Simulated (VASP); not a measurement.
# CaYTa3Si3O16 (P1) in VASP: further runs, part 2 of 2

VASP 6.6.1. The steps go on from the part before.

### 3 Single point, PBE

This run uses another cell than the first one, of 11.59 Å³/atom.

The input, INCAR:

```
SYSTEM = CaYTa3Si3O16
PREC = Accurate ; ENCUT = 520
EDIFF = 1E-6 ; ISMEAR = 0
SIGMA = 0.1 ; LREAL = Auto
LASPH = .True. ; NELM = 60
ALGO = Normal ; ISIF = 2
LWAVE = .False. ; LCHARG = .False.
GGA = PE ; NBANDS = 99
ISYM = 0
```

The input, KPOINTS:

```
Automatic mesh
0
Gamma
  3 3 3
  0 0 0
```

The input, POSCAR:

```
CaYTa3Si3O16
1.0
   -4.9324240568      4.4031896442     -0.0391277881
   -5.2279562217     -0.3346599530      5.1201114313
    0.6749829528      5.0390448089      5.4604344311
O Si Ca Y Ta
16 3 1 1 3
Direct
    0.9229462464      0.9706685306      0.3143351137
    0.3359471670      0.7426534687      0.4157923284
    0.8329018703      0.2789843943      0.4403133316
    0.9444640777      0.8604999741      0.6756204397
    0.4112012419      0.3657619935      0.3755312227
    0.1676736020      0.9367256627      0.9463748256
    0.8432630668      0.3678252667      0.0073831116
    0.3293148116      0.5358519393      0.8327099438
    0.6416645040      0.7723592578      0.0115460287
    0.0485551550      0.5607001419      0.1776409776
    0.6776422484      0.0982010564      0.0633829498
    0.7116211901      0.5741537335      0.5794965114
    0.2467941927      0.1108904373      0.1615056437
    0.1113129052      0.4677011127      0.6646776443
    0.5037225610      0.1601108082      0.7670777518
    0.2073902835      0.0868651858      0.5236973859
    0.9311253680      0.0930037169      0.0676674684
    0.5058364452      0.0376999734      0.0074419782
    0.0957433684      0.9894842817      0.4246531877
    0.5850055423      0.9587214251      0.5492799480
    0.4158548948      0.5901254745      0.0640856484
    0.9929264844      0.5960639877      0.8888806413
    0.0412038182      0.4055472290      0.4577047381
    0.4920455794      0.4490475880      0.5666330665
```

Potentials or basis: VASP PAW PBE potentials, release 64 (O, Si, Ca_sv, Y_sv, Ta_pv).

Started as:

```bash
cat potpaw_PBE.64/O/POTCAR potpaw_PBE.64/Si/POTCAR potpaw_PBE.64/Ca_sv/POTCAR potpaw_PBE.64/Y_sv/POTCAR potpaw_PBE.64/Ta_pv/POTCAR > POTCAR
mpirun -np 1 vasp_std > vasp.out
```

OUTCAR:

```text
SYSTEM = CaYTa3Si3O16
   PREC = Accurate
   ENCUT = 520
   EDIFF = 1E-6
   ISMEAR = 0
   LREAL = Auto
   LASPH = .True.
   NELM = 60
   ISIF = 2
   GGA = PE
   ISYM = 0

 ion  position               nearest neighbor table
   1  0.923  0.971  0.314-  17 1.67  19 1.72  20 2.28
   2  0.336  0.743  0.416-  19 1.72  24 1.90  21 3.04
   3  0.833  0.279  0.440-  19 1.98  24 2.02  23 2.07
   4  0.944  0.860  0.676-  19 1.86  22 1.89  20 2.55
   5  0.411  0.366  0.376-  24 2.08  23 2.18  21 2.22  20 2.53
   6  0.168  0.937  0.946-  17 1.61  21 2.24
   7  0.843  0.368  0.007-  17 1.69  22 2.08  21 2.43
   8  0.329  0.536  0.833-  22 1.95  24 2.06  21 2.24
   9  0.642  0.772  0.012-  18 1.68  22 2.07  21 2.30
  10  0.049  0.561  0.178-  23 1.91  22 2.21  21 2.34
  11  0.678  0.098  0.063-  18 1.64  17 1.67  21 3.13
  12  0.712  0.574  0.579-  23 1.96  24 2.11  20 2.44
  13  0.247  0.111  0.162-  18 1.63  19 1.90  17 2.51
  14  0.111  0.468  0.665-  22 1.97  23 2.04  24 2.29
  15  0.504  0.160  0.767-  18 1.64  24 2.00  20 2.38
  16  0.207  0.087  0.524-  19 1.72  23 1.95  20 2.24
  17  0.931  0.093  0.068-   6 1.61  11 1.67   1 1.67   7 1.69  13 2.51  19 2.92  21 3.48  21 3.54

  18  0.506  0.038  0.007-  13 1.63  11 1.64  15 1.64   9 1.68  21 3.45
  19  0.096  0.989  0.425-   2 1.72   1 1.72  16 1.72   4 1.86  13 1.90   3 1.98  17 2.92  23 2.99

  20  0.585  0.959  0.549-  16 2.24   1 2.28  15 2.38  12 2.44   5 2.53   4 2.55  24 3.38
  21  0.416  0.590  0.064-   5 2.22   6 2.24   8 2.24   9 2.30  10 2.34   7 2.43   2 3.04  11 3.13
                            23 3.33  18 3.45  17 3.48  22 3.48  17 3.54  22 3.55  24 3.61
  22  0.993  0.596  0.889-   4 1.89   8 1.95  14 1.97   9 2.07   7 2.08  10 2.21  24 3.23  21 3.48
                            21 3.55
  23  0.041  0.406  0.458-  10 1.91  16 1.95  12 1.96  14 2.04   3 2.07   5 2.18  19 2.99  24 3.28
                            21 3.33  24 3.56
  24  0.492  0.449  0.567-   2 1.90  15 2.00   3 2.02   8 2.06   5 2.08  12 2.11  14 2.29  22 3.23
                            23 3.28  20 3.38  23 3.56  21 3.61

IMPORTANT INFORMATION: All symmetrisations will be switched off!
NOSYMM: (Re-)initialisation of all symmetry stuff for point group C_1.

----------------------------------------------------------------------------------------

                                     Primitive cell

  volume of cell :     278.2091

  direct lattice vectors                    reciprocal lattice vectors
    -4.932424057  4.403189644 -0.039127788    -0.099306097  0.115031824 -0.093879086
    -5.227956222 -0.334659953  5.120111431    -0.087130490 -0.096714190  0.100021114
     0.674982953  5.039044809  5.460434431     0.080988463  0.091510735  0.088675632

  length of vectors
     6.611990404  7.325234782  7.460825608     0.178626158  0.164163272  0.150985805

  position of ions in fractional coordinates (direct lattice)
     0.922946246  0.970668531  0.314335114
     0.335947167  0.742653469  0.415792328
     0.832901870  0.278984394  0.440313332
     0.944464078  0.860499974  0.675620440
     0.411201242  0.365761994  0.375531223
     0.167673602  0.936725663  0.946374826
[... 16 lines left out ...]
     0.041203818  0.405547229  0.457704738
     0.492045579  0.449047588  0.566633067

  ion indices of the primitive-cell ions
   primitive index   ion index
                 1           1
                 2           2
                 3           3
                 4           4
                 5           5
                 6           6
[... 60 lines left out ...]
 -0.333333 -0.333333  0.333333      2.000000
   k-points           NKPTS =     14   k-points in BZ     NKDIM =     14   number of bands    NBANDS=     99
   number of dos      NEDOS =    301   number of ions     NIONS =     24
   total plane-waves  NPLWV = 151200
   dimension x,y,z NGX =    50 NGY =   54 NGZ =   56
   dimension x,y,z NGXF=   100 NGYF=  108 NGZF=  112
   ions per type =              16   3   1   1   3
   NGX,Y,Z   is equivalent  to a cutoff of  12.57, 12.26, 12.48 a.u.
   NGXF,Y,Z  is equivalent  to a cutoff of  25.14, 24.51, 24.96 a.u.
 SYSTEM =  CaYTa3Si3O16
   PREC   = accura    normal or accurate (medium, high low for compatibility)
   ISTART =      0    job   : 0-new  1-cont  2-samecut
   ICHARG =      2    charge: 1-file 2-atom 10-const
   ISPIN  =      1    spin polarized calculation?
   LNONCOLLINEAR =      F non collinear calculations
   LSORBIT =      F    spin-orbit coupling
   LASPH  =      T    aspherical Exc in radial PAW
   ENCUT  =  520.0 eV  38.22 Ry    6.18 a.u.  12.29 13.62 13.87*2*pi/ulx,y,z
   NELM   =     60;   NELMIN=  2; NELMDL= -5     # of ELM steps
   EDIFF  = 0.1E-05   stopping-criterion for ELM
   LREAL  =      T    real-space projection
   EDIFFG = 0.1E-04   stopping-criterion for IOM
   NSW    =      0    number of steps for IOM
   IBRION =     -1    ionic relax: 0-MD 1-quasi-New 2-CG
   NFREE  =      0    steps in history (QN), initial steepest desc. (CG)
   ISIF   =      2    stress and relaxation
   ISYM   =      0    0-nonsym 1-usesym 2-fastsym
   POTIM  = 0.5000    time-step for ionic-motion
   TEBEG  =    0.0;   TEEND  =   0.0 temperature during run
   PSTRESS=    0.0 pullay stress
   NELECT =     162.0000    total number of electrons
   NUPDOWN=      -1.0000    fix difference up-down
   EMIN   =  10.00;   EMAX   =-10.00  energy-range for DOS
   EFERMI =   0.00;   METHOD = LEGACY
   ISMEAR =     0;   SIGMA  =   0.10  broadening in eV -4-tet -1-fermi 0-gaus
   EFERMI_NEDOS =   21; number of points for ismear=-14 and -15
   IALGO  =     38    algorithm
   IMIX   =      4    mixing-type and parameters
     AMIX     =   0.40;   BMIX     =  1.00
     AMIX_MAG =   1.60;   BMIX_MAG =  1.00
  volume/ion in A,a.u.               =      11.59        78.23
  Fermi-wavevector in a.u.,A,eV,Ry     =   1.367066  2.583380 25.427502  1.868869
  Thomas-Fermi vector in A             =   2.493151
   LORBIT       =      0    0 simple, 1 ext, 2 COOP (PROOUT), +10 PAW based schemes
   GGA     = PE    functional components
   LHFCALC =     F    Hartree Fock is set to
   AEXX    =    0.0000 exact exchange contribution
   IVDW    =     0    specifies the selected vdW correction
   LEPSILON=     F    determine dielectric tensor
   LRPA    =     F    only Hartree local field effects (RPA)
 non-spin polarized calculation
 Gauss-broadening in eV      SIGMA  =   0.10
  energy-cutoff  :      520.00
  volume of cell :      278.21
 maximum number of plane-waves:      7501
 NGX is ok and might be reduce to    50

 number of electron     162.0000009 magnetization

 Free energy of the ion-electron system (eV)
  ---------------------------------------------------
  ext. energy  EPLUGINS =         0.00000000
  ---------------------------------------------------
  free energy    TOTEN  =      -207.38153237 eV

  energy without entropy =     -207.38153237  energy(sigma->0) =     -207.38153237

 E-fermi :   3.7603     XC(G=0): -10.7761

 val. band max:        3.2530352253   @ k =   0.0000   0.0000   0.0000
 cond. band min:       6.3742646180   @ k =   0.0000  -0.3333   0.3333
 fundamental gap:      3.1212293927
 Fermi energy:         3.7602842243

 k-point     1 :       0.0000    0.0000    0.0000
  band No.  band energies     occupation
      1     -37.3902      2.00000
      2     -35.1371      2.00000
      3     -31.7530      2.00000
      4     -31.6542      2.00000
      5     -31.6196      2.00000
      6     -31.4498      2.00000
[... 1333 lines left out ...]
     92       9.1041      0.00000
     93       9.2302      0.00000
 [bands above 93 left out]

------------------------ aborting loop because EDIFF is reached ----------------------------------------

  FORCE on cell =-STRESS in cart. coord.  units (eV):
  Direction    XX          YY          ZZ          XY          YZ          ZX
  --------------------------------------------------------------------------------------
  -------------------------------------------------------------------------------------
  Total        0.9451917      0.9771947      1.0686486      0.1326612     -0.1824521      0.0460895
  in kB        5.4432609      5.6275630      6.1542364      0.7639822     -1.0507225      0.2654248
  external PRESSURE =       5.7416868 kB  Pullay stress =       0.0000000 kB

 VOLUME and BASIS-vectors are now :
 -----------------------------------------------------------------------------
  energy-cutoff  :      520.00
  volume of cell :      278.21
      direct lattice vectors                 reciprocal lattice vectors
    -4.932424057  4.403189644 -0.039127788    -0.099306097  0.115031824 -0.093879086
    -5.227956222 -0.334659953  5.120111431    -0.087130490 -0.096714190  0.100021114
     0.674982953  5.039044809  5.460434431     0.080988463  0.091510735  0.088675632

 POSITION                                       TOTAL-FORCE (eV/Angst)
 -----------------------------------------------------------------------------------
     -9.41480      5.32301      6.65022        -0.021264      0.005946     -0.020886
     -5.25894      3.32590      6.05973        -0.047927     -0.085823      0.034583
     -5.26954      5.79282      3.80014         0.008164      0.006729     -0.066029
     -8.70112      7.27516      8.05808        -0.091661     -0.075634      0.015409
     -3.68693      3.58051      3.90722        -0.019837     -0.037399     -0.035684
     -5.08541      5.19364      9.95720        -0.021062      0.034199     -0.075066
[... 16 lines left out ...]
     -2.01447      2.35210      4.57410        -0.061662      0.040039      0.043857
     -4.39211      4.87158      5.37398         0.023325      0.042068     -0.048777
 -----------------------------------------------------------------------------------
    total drift:                                0.003368     -0.019277     -0.007350

  FREE ENERGIE OF THE ION-ELECTRON SYSTEM (eV)
  ---------------------------------------------------
  free  energy   TOTEN  =      -207.3815323728 eV

  energy  without entropy=     -207.3815323728  energy(sigma->0) =     -207.38153237
```

It took 14 min on 1 thread of Intel Xeon Platinum 8488C (Sapphire Rapids), shared host; peak memory 0.55 GiB.

Results:

```
Free energy            : -207.3815 eV
Pressure               : 0.6 GPa
Largest force          : 0.149 eV/Å
Band gap on the k mesh : 3.12 eV (least direct gap 3.21 eV)
```

Forces on the atoms (eV/Å):
```
O   -0.021  0.006 -0.021
O   -0.048 -0.086  0.035
O    0.008  0.007 -0.066
O   -0.092 -0.076  0.015
O   -0.020 -0.037 -0.036
O   -0.021  0.034 -0.075
O    0.038 -0.007 -0.006
O   -0.055  0.081  0.008
O    0.030 -0.008  0.011
O   -0.061 -0.082 -0.033
O   -0.006  0.017 -0.007
O    0.015 -0.037  0.103
O    0.036 -0.018  0.024
O   -0.016  0.011 -0.016
O    0.026  0.015 -0.003
O    0.042  0.056 -0.061
Si   0.016 -0.051  0.083
Si  -0.009  0.012 -0.014
Si   0.024 -0.015  0.012
Ca   0.044  0.011 -0.006
Y   -0.013  0.028 -0.009
Ta   0.120  0.057  0.067
Ta  -0.062  0.040  0.044
Ta   0.023  0.042 -0.049
```

Stress tensor (GPa, compression positive):
```
 0.54  0.08  0.03
 0.08  0.56 -0.11
 0.03 -0.11  0.62
```

Caveat: spin-orbit coupling is left out, which moves the levels of the heavy elements.
